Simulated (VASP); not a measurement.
# PtS2 in VASP: a series of runs

The runs below take PtS2 through single point, with PBE+D3(BJ).

All numbers are computed with VASP 6.6.1; they aren't measurements. Logs are shortened: lines on timing, memory, paths and dates and some standing lists are left out, and cuts for length are marked.

## (1) The cell of the first run

The cell holds a slab with vacuum, 6 atoms: a = 3.428 Å, b = 3.428 Å, c = 23.169 Å, α = 90.00°, β = 90.00°, γ = 120.00°.

## (2) Single point, PBE+D3(BJ)

Contents of INCAR:

```
SYSTEM = PtS2
PREC = Accurate
ENCUT = 400
EDIFF = 1E-6
ISMEAR = 0
SIGMA = 0.1
LREAL = .False.
LASPH = .True.
NELM = 120
ALGO = Normal
ISIF = 2
LWAVE = .False.
LCHARG = .False.
LDIPOL = .True.
IDIPOL = 3
DIPOL = 0.5 0.5 0.386
GGA = PE
IVDW = 12
NBANDS = 31
GGA_COMPAT = .False.
NELMDL = -8
```

Contents of KPOINTS:

```
regular mesh
0
Gamma
  12 12 1
  0 0 0
```

Contents of POSCAR:

```
PtS2
1.0
    3.4284635896      0.0000000000      0.0000000000
   -1.7142317948      2.9691365645      0.0000000000
    0.0000000000      0.0000000000     23.1690059799
Pt S
2 4
Direct
    0.0000000000      0.0000000000      0.2553951387
    0.6666666667      1.3333333333      0.5162825930
    0.3333333333      0.6666666667      0.3165652854
    0.3333333333      0.6666666667      0.1942249920
    0.3333333333      0.6666666667      0.5774527397
    0.3333333333      0.6666666667      0.4551124463
```

Potentials or basis: VASP PAW PBE potentials, release 64 (Pt, S).

The run is started by

```
> cat potpaw_PBE.64/Pt/POTCAR potpaw_PBE.64/S/POTCAR > POTCAR
> mpirun -np 1 vasp_std > vasp.out
```

OUTCAR:

```text
SYSTEM = PtS2
   PREC = Accurate
   ENCUT = 400
   EDIFF = 1E-6
   ISMEAR = 0
   LREAL = .False.
   LASPH = .True.
   NELM = 120
   ISIF = 2
   GGA = PE
   IVDW = 12
   NELMDL = -8
 IVDW          = 12

 ion  position               nearest neighbor table
   1  0.000  0.000  0.255-   3 2.43   4 2.43   3 2.43   4 2.43   3 2.43   4 2.43
   2  0.667  0.333  0.516-   5 2.43   6 2.43   5 2.43   6 2.43   5 2.43   6 2.43
   3  0.333  0.667  0.317-   1 2.43   1 2.43   1 2.43
   4  0.333  0.667  0.194-   1 2.43   1 2.43   1 2.43
   5  0.333  0.667  0.577-   2 2.43   2 2.43   2 2.43
   6  0.333  0.667  0.455-   2 2.43   2 2.43   2 2.43

  LATTYP: Found a hexagonal cell.
 ALAT       =     3.4284635896
 C/A-ratio  =     6.7578392987

  Lattice vectors:

 A1 = (   3.4284635896,   0.0000000000,   0.0000000000)
 A2 = (  -1.7142317948,   2.9691365645,   0.0000000000)
 A3 = (   0.0000000000,   0.0000000000,  23.1690059799)

Analysis of symmetry for initial positions (statically):
=====================================================================
 Subroutine PRICEL returns:
 Original cell was already a primitive cell.

 Routine SETGRP: Setting up the symmetry group for a
 hexagonal supercell.

 Subroutine GETGRP returns: Found 12 space group operations
 (whereof  6 operations were pure point group operations)
 out of a pool of 24 trial point group operations.

The static configuration has the point symmetry C_3v.
 The point group associated with its full space group is D_3d.

Analysis of symmetry for dynamics (positions and initial velocities):
=====================================================================
 Subroutine PRICEL returns:
 Original cell was already a primitive cell.

 Routine SETGRP: Setting up the symmetry group for a
 hexagonal supercell.

 Subroutine GETGRP returns: Found 12 space group operations
 (whereof  6 operations were pure point group operations)
 out of a pool of 24 trial point group operations.

The dynamic configuration has the point symmetry C_3v.
 The point group associated with its full space group is D_3d.

 Subroutine INISYM returns: Found 12 space group operations
 (whereof  6 operations are pure point group operations),
 and found     1 'primitive' translations

----------------------------------------------------------------------------------------

                                     Primitive cell

  volume of cell :     235.8507

  direct lattice vectors                    reciprocal lattice vectors
[... 99 lines left out ...]
   PSTRESS=    0.0 pullay stress
   NELECT =      44.0000    total number of electrons
   NUPDOWN=      -1.0000    fix difference up-down
   EMIN   =  10.00;   EMAX   =-10.00  energy-range for DOS
   EFERMI =   0.00;   METHOD = LEGACY
   ISMEAR =     0;   SIGMA  =   0.10  broadening in eV -4-tet -1-fermi 0-gaus
   EFERMI_NEDOS =   21; number of points for ismear=-14 and -15
   IALGO  =     38    algorithm
   IMIX   =      4    mixing-type and parameters
     AMIX     =   0.40;   BMIX     =  1.00
     AMIX_MAG =   1.60;   BMIX_MAG =  1.00
  volume/ion in A,a.u.               =      39.31       265.27
  Fermi-wavevector in a.u.,A,eV,Ry     =   0.935434  1.767715 11.905609  0.875038
  Thomas-Fermi vector in A             =   2.062341
   LORBIT       =      0    0 simple, 1 ext, 2 COOP (PROOUT), +10 PAW based schemes
   GGA     = PE    functional components
   LHFCALC =     F    Hartree Fock is set to
   AEXX    =    0.0000 exact exchange contribution
   IVDW    =    12    specifies the selected vdW correction
   LEPSILON=     F    determine dielectric tensor
   LRPA    =     F    only Hartree local field effects (RPA)
 non-spin polarized calculation
 Gauss-broadening in eV      SIGMA  =   0.10
  energy-cutoff  :      400.00
  volume of cell :      235.85
 maximum number of plane-waves:      4347
 NGX is ok and might be reduce to    24
   NGX = 11   NGY = 11   NGZ = 75

 number of electron      44.0000007 magnetization

 dipolmoment           0.000000      0.000000     -0.000009 electrons x Angstroem

 Free energy of the ion-electron system (eV)
  ---------------------------------------------------
  ext. energy  EPLUGINS =         0.00000000
  ---------------------------------------------------
  free energy    TOTEN  =       -27.34831939 eV

  energy without entropy =      -27.33056366  energy(sigma->0) =      -27.33944153

 E-fermi :   0.4930     XC(G=0):  -5.6504

 val. band max:        0.4848405797   @ k =   0.0833   0.0000   0.0000
 cond. band min:       0.5223787958   @ k =   0.0833   0.0833   0.0000
 fundamental gap:      0.0375382161
 Fermi energy:         0.4929524442

 k-point     1 :       0.0000    0.0000    0.0000
  band No.  band energies     occupation
      1     -14.8453      2.00000
      2     -14.7511      2.00000
      3     -12.9945      2.00000
      4     -12.8143      2.00000
      5      -6.5836      2.00000
      6      -6.1389      2.00000
[... 635 lines left out ...]
     30       5.9803      0.00000
     31       8.9284      0.00000

------------------------ aborting loop because EDIFF is reached ----------------------------------------

 vacuum level on the upper side and lower side of the slab       (xc-potential included)        -0.247        -0.247

 Edisp (eV)   -1.96280

 E8    (eV) :    -0.8105

  FORCE on cell =-STRESS in cart. coord.  units (eV):
  Direction    XX          YY          ZZ          XY          YZ          ZX
  --------------------------------------------------------------------------------------
  -------------------------------------------------------------------------------------
  Total       0.12926     0.12926    -1.03005     0.00000    -0.00000    -0.00000
  in kB       0.87806     0.87806    -6.99735     0.00000    -0.00000    -0.00000
  external pressure =       -1.75 kB  Pullay stress =        0.00 kB

 VOLUME and BASIS-vectors are now :
 -----------------------------------------------------------------------------
  energy-cutoff  :      400.00
  volume of cell :      235.85
      direct lattice vectors                 reciprocal lattice vectors
     3.428463590  0.000000000  0.000000000     0.291675841  0.168399125  0.000000000
    -1.714231795  2.969136564  0.000000000     0.000000000  0.336798250  0.000000000
     0.000000000  0.000000000 23.169005980     0.000000000  0.000000000  0.043161109

 POSITION                                       TOTAL-FORCE (eV/Angst)
 -----------------------------------------------------------------------------------
      0.00000      0.00000      5.91725        -0.000000      0.000000      0.415012
      1.71423      0.98971     11.96175        -0.000000      0.000000     -0.415012
     -0.00000      1.97942      7.33450        -0.000000      0.000000     -0.108616
     -0.00000      1.97942      4.50000         0.000000      0.000000     -0.135149
     -0.00000      1.97942     13.37901        -0.000000     -0.000000      0.135149
     -0.00000      1.97942     10.54450         0.000000      0.000000      0.108616
 -----------------------------------------------------------------------------------
    total drift:                                0.000000     -0.000000     -0.000320

  FREE ENERGIE OF THE ION-ELECTRON SYSTEM (eV)
  ---------------------------------------------------
  free  energy   TOTEN  =       -29.3111201978 eV

  energy  without entropy=      -29.2933644717  energy(sigma->0) =      -29.30224233

 vacuum level on the upper side and lower side of the slab         5.493         5.492
```

OSZICAR:

```text
N       E                     dE             d eps       ncg     rms          rms(c)
DAV:   1     0.269889730961E+03    0.26989E+03   -0.15839E+04  1178   0.952E+02
DAV:   2    -0.542060908619E+01   -0.27531E+03   -0.26372E+03  1564   0.211E+02
DAV:   3    -0.287242489599E+02   -0.23304E+02   -0.22711E+02  1368   0.656E+01
DAV:   4    -0.294080474780E+02   -0.68380E+00   -0.67878E+00  1540   0.123E+01
[... 13 lines left out ...]
DAV:  18    -0.273483109239E+02    0.12838E-05   -0.21500E-05  1396   0.200E-02    0.349E-02
DAV:  19    -0.273483148658E+02   -0.39420E-05   -0.95575E-06  1389   0.135E-02    0.143E-02
DAV:  20    -0.273483166003E+02   -0.17345E-05   -0.56581E-07   939   0.367E-03    0.114E-02
DAV:  21    -0.273483186652E+02   -0.20649E-05   -0.85112E-07   890   0.462E-03    0.201E-03
DAV:  22    -0.273483193904E+02   -0.72524E-06   -0.46888E-07   953   0.301E-03
   1 F= -.29311120E+02 E0= -.29302242E+02  d E =-.177557E-01
```

stdout:

```text
POSCAR found type information on POSCAR PtS
 POSCAR found :  2 types and       6 ions
 scaLAPACK will be used
 LDA part: xc-table for (Slater+PW92), standard interpolation
 POSCAR, INCAR and KPOINTS ok, starting setup
 FFT: planning ... GRIDC
 FFT: planning ... GRID_SOFT
 FFT: planning ... GRID
 WAVECAR not read
 entering main loop
```

It took 3.2 min on 1 thread of Intel Xeon 8481C, shared host; peak memory 0.33 GiB.

Results:

```
Free energy                : -29.3111 eV
Largest force              : 0.415 eV/Å
Band gap on the k mesh     : zero (bands 22 and 23 overlap by 0.67 eV)
Dispersion energy per atom : -0.327 eV
```

Forces on the atoms (eV/Å):
```
Pt   0.000  0.000  0.415
Pt   0.000  0.000 -0.415
S    0.000  0.000 -0.109
S    0.000  0.000 -0.135
S    0.000  0.000  0.135
S    0.000  0.000  0.109
```

Caveat: spin-orbit coupling is left out, which moves the levels of the heavy elements.

## (3) Single point, PBE+D3(BJ) (layers slid over each other)

Edit INCAR of step 2 so:

```diff
@@ -15,3 +15,3 @@
 IDIPOL = 3
-DIPOL = 0.5 0.5 0.386
+DIPOL = 0.5 0.5 0.391
 GGA = PE
```

KPOINTS is that of step 2.

Contents of POSCAR:

```
PtS2
1.0
    3.4284635896      0.0000000000      0.0000000000
   -1.7142317948      2.9691365645      0.0000000000
    0.0000000000      0.0000000000     23.1690059799
Pt S
2 4
Direct
    0.0000000000      0.0000000000      0.2553951387
    1.3333333333      0.6666666667      0.5270728703
    0.3333333333      0.6666666667      0.3165652854
    0.3333333333      0.6666666667      0.1942249920
    1.0000000000      0.0000000000      0.5882430171
    1.0000000000      0.0000000000      0.4659027236
```

Potentials or basis: VASP PAW PBE potentials, release 64 (Pt, S).

The run is started by

```
> cat potpaw_PBE.64/Pt/POTCAR potpaw_PBE.64/S/POTCAR > POTCAR
> mpirun -np 1 vasp_std > vasp.out
```

It took 2.2 min on 1 thread of Intel Xeon 8481C, shared host; peak memory 0.33 GiB.

Results (log left out):

| Quantity | Value |
| --- | --- |
| Free energy | -29.2775 eV |
| Largest force | 0.353 eV/Å |
| Band gap on the k mesh | zero (bands 22 and 23 overlap by 0.70 eV) |
| Dispersion energy per atom | -0.321 eV |

Forces on the atoms (eV/Å):
```
Pt   0.000  0.000  0.353
Pt   0.000  0.000 -0.353
S    0.000  0.000 -0.037
S    0.000  0.000 -0.098
S    0.000  0.000  0.098
S    0.000  0.000  0.037
```

Levels at points of the mesh, in eV from the Fermi level:
```tsv
k point	band 18	band 19	band 20	band 21	band 22	band 23	band 24	band 25	band 26	band 27
(0.00, 0.00, 0.00)	-1.44	0.30	0.30	0.32	0.32	0.68	0.68	0.71	0.71	3.18
(0.50, 0.00, 0.00)	-2.79	-1.97	-1.97	-1.62	-1.58	0.88	1.22	1.31	1.40	3.32
```

Caveat: the cell differs from its parent crystal (layers slid over each other); spin-orbit coupling is left out, which moves the levels of the heavy elements.

The gap in the log of VASP goes by the Fermi energy; the results here count the filled bands.